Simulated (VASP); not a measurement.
# Be2Si (Fm-3m) in VASP: notebook, part 2 of 2

VASP 6.6.1. The steps go on from the part before.

**3. Single point, PBE**

This run uses another cell than the first one, of 14.84 Å³/atom.

Contents of INCAR:

```
  ALGO = Normal
  EDIFF = 1E-6
  ENCUT = 600
  GGA = PE
  GGA_COMPAT = F
  ISIF = 2
  ISMEAR = 0
  ISYM = 0
  LASPH = T
  LCHARG = F
  LREAL = F
  LWAVE = F
  NBANDS = 11
  NELM = 120
  PREC = Accurate
  SIGMA = 0.1
```

Contents of KPOINTS:

```
k-points
0
Gamma
  7 7 3
```

Contents of POSCAR:

```
Be2Si
1.0
    0.0000000000      2.8131899051      2.8131899051
    2.8131899051      0.0000000000      2.8131899051
    2.8131899051      2.8131899051      0.0000000000
Be Si
2 1
Direct
    0.7500000000      0.7500000000      0.7500000000
    0.2500000000      0.2500000000      0.2500000000
    0.0000000000      0.0000000000      0.0000000000
```

Potentials or basis: VASP PAW PBE potentials, release 64 (Be, Si).

Run with:

```
> cat potpaw_PBE.64/Be/POTCAR potpaw_PBE.64/Si/POTCAR > POTCAR
> mpirun -np 1 vasp_std > vasp.out
```

OUTCAR:

```text
EDIFF = 1E-6
   ENCUT = 600
   GGA = PE
   ISIF = 2
   ISMEAR = 0
   ISYM = 0
   LASPH = T
   LREAL = F
   NELM = 120
   PREC = Accurate

 ion  position               nearest neighbor table
   1  0.750  0.750  0.750-   3 2.44   3 2.44   3 2.44   3 2.44
   2  0.250  0.250  0.250-   3 2.44   3 2.44   3 2.44   3 2.44
   3  0.000  0.000  0.000-   1 2.44   2 2.44   1 2.44   1 2.44   1 2.44   2 2.44   2 2.44   2 2.44

[... 515 lines left out ...]

  FORCE on cell =-STRESS in cart. coord.  units (eV):
  Direction    XX          YY          ZZ          XY          YZ          ZX
  --------------------------------------------------------------------------------------
  -------------------------------------------------------------------------------------
  Total       -3.5265919     -3.5265901     -3.9615656      0.2966298      0.0142578      0.0142615
  in kB     -126.8932841   -126.8932210   -142.5444416     10.6732892      0.5130237      0.5131550
  external PRESSURE =    -132.1103156 kB  Pullay stress =       0.0000000 kB

 VOLUME and BASIS-vectors are now :
 -----------------------------------------------------------------------------
  energy-cutoff  :      600.00
  volume of cell :       44.53
      direct lattice vectors                 reciprocal lattice vectors
     0.000000000  2.813189905  2.813189905    -0.177734180  0.177734180  0.177734180
     2.813189905  0.000000000  2.813189905     0.177734180 -0.177734180  0.177734180
     2.813189905  2.813189905  0.000000000     0.177734180  0.177734180 -0.177734180

 POSITION                                       TOTAL-FORCE (eV/Angst)
 -----------------------------------------------------------------------------------
      4.21978      4.21978      4.21978         0.002468      0.002468     -0.056670
      1.40659      1.40659      1.40659        -0.002468     -0.002468      0.056671
      0.00000      0.00000      0.00000         0.000000     -0.000000     -0.000001
 -----------------------------------------------------------------------------------
    total drift:                                0.000000     -0.000000      0.000000

  FREE ENERGIE OF THE ION-ELECTRON SYSTEM (eV)
  ---------------------------------------------------
  free  energy   TOTEN  =       -11.7767874354 eV

  energy  without entropy=      -11.7731689845  energy(sigma->0) =      -11.77497821
```

OSZICAR:

```text
N       E                     dE             d eps       ncg     rms          rms(c)
DAV:   1     0.391767562850E+01    0.39177E+01   -0.33131E+03  1628   0.630E+02
DAV:   2    -0.112240830059E+02   -0.15142E+02   -0.14324E+02  2124   0.886E+01
DAV:   3    -0.118311525455E+02   -0.60707E+00   -0.59209E+00  2292   0.139E+01
DAV:   4    -0.118354270280E+02   -0.42745E-02   -0.42727E-02  2023   0.120E+00
DAV:   5    -0.118354598008E+02   -0.32773E-04   -0.32771E-04  2140   0.113E-01    0.313E+00
DAV:   6    -0.117851890446E+02    0.50271E-01   -0.60907E-02  1934   0.944E-01    0.190E+00
DAV:   7    -0.117760043188E+02    0.91847E-02   -0.39687E-02  1983   0.864E-01    0.344E-01
DAV:   8    -0.117765972403E+02   -0.59292E-03   -0.35999E-03  1941   0.297E-01    0.106E-01
DAV:   9    -0.117767620216E+02   -0.16478E-03   -0.21286E-04  1902   0.886E-02    0.348E-02
DAV:  10    -0.117767875620E+02   -0.25540E-04   -0.27779E-05  1925   0.290E-02    0.688E-03
DAV:  11    -0.117767874354E+02    0.12661E-06   -0.24764E-06  1951   0.760E-03
   1 F= -.11776787E+02 E0= -.11774978E+02  d E =-.361845E-02
```

stdout:

```text
POSCAR found type information on POSCAR BeSi
 POSCAR found :  2 types and       3 ions
 scaLAPACK will be used
 LDA part: xc-table for (Slater+PW92), standard interpolation
 -----------------------------------------------------------------------------
|                                                                             |
|           W    W    AA    RRRRR   N    N  II  N    N   GGGG   !!!           |
|           W    W   A  A   R    R  NN   N  II  NN   N  G    G  !!!           |
|           W    W  A    A  R    R  N N  N  II  N N  N  G       !!!           |
|           W WW W  AAAAAA  RRRRR   N  N N  II  N  N N  G  GGG   !            |
|           WW  WW  A    A  R   R   N   NN  II  N   NN  G    G                |
|           W    W  A    A  R    R  N    N  II  N    N   GGGG   !!!           |
|                                                                             |
|     Your reciprocal lattice and k-lattice belong to different lattice       |
|     classes:                                                                |
|                                                                             |
|        The reciprocal lattice is body-centered cubic,                       |
|        whereas your k-lattice is base-centered monoclinic.                  |
|                                                                             |
|     Results are often still useful ...                                      |
|                                                                             |
 -----------------------------------------------------------------------------

 POSCAR, INCAR and KPOINTS ok, starting setup
 FFT: planning ... GRIDC
 FFT: planning ... GRID_SOFT
 FFT: planning ... GRID
 WAVECAR not read
 entering main loop
```

Wall time 32 s (1 thread of Intel Xeon (Emerald Rapids), shared host); peak memory 0.19 GiB.

What came out:

```
Free energy            : -11.7768 eV
Pressure               : -13.2 GPa
Band gap on the k mesh : zero (bands 4 and 5 overlap by 0.97 eV)
```

Levels at points of the mesh, in eV from the Fermi level:
```tsv
k point	band 1	band 2	band 3	band 4	band 5	band 6	band 7	band 8
(0.00, 0.00, 0.00)	-10.76	0.69	0.70	0.71	0.73	0.73	0.74	4.37
```

Caveat: the k points lie up to 0.53 Å⁻¹ apart, too coarse for converged energies and pressures of a metal.

**4. Single point, LDA**

Contents of INCAR:

```
SYSTEM = Be2Si
  PREC = Accurate
  ENCUT = 600
  EDIFF = 1E-6
  ISMEAR = 0
  SIGMA = 0.06802846561497
  LREAL = .False.
  LASPH = .True.
  NELM = 120
  ALGO = Normal
  ISIF = 2
  LWAVE = .False.
  LCHARG = .True.
  GGA = CA
  LELF = .True.
  LVHAR = .True.
  NBANDS = 11
  ISYM = 0
  GGA_COMPAT = .False.
```

Contents of KPOINTS:

```
Automatic mesh
0
Gamma
  4 4 4
  0.98 0.83 0.37
```

Contents of POSCAR:

```
Be2Si
1.0
    0.0000000000      2.6400000000      2.6400000000
    2.6400000000      0.0000000000      2.6400000000
    2.6400000000      2.6400000000      0.0000000000
Be Si
2 1
Direct
    0.7500000000      0.7500000000      0.7500000000
    0.2500000000      0.2500000000      0.2500000000
    0.0000000000      0.0000000000      0.0000000000
```

Potentials or basis: VASP PAW LDA potentials, release 64 (Be, Si).

Run with:

```
> cat potpaw_LDA.64/Be/POTCAR potpaw_LDA.64/Si/POTCAR > POTCAR
> mpirun -np 1 vasp_std > vasp.out
```

Wall time 8.7 min (1 thread of Intel Xeon 8481C, shared host); peak memory 0.75 GiB.

Results (log left out):

| Item | Value |
| --- | --- |
| Free energy | -13.6647 eV |
| Pressure | -3.7 GPa |
| Band gap on the k mesh | zero (bands 4 and 5 overlap by 0.05 eV) |

Levels at points of the mesh, in eV from the Fermi level:
```
             k point  band 1  band 2  band 3  band 4  band 5  band 6  band 7  band 8
(-0.01, -0.04, 0.09)  -11.94   -1.55   -0.87    0.06    0.89    1.67    1.96    5.78
```

Caveat: the k points lie up to 0.52 Å⁻¹ apart.
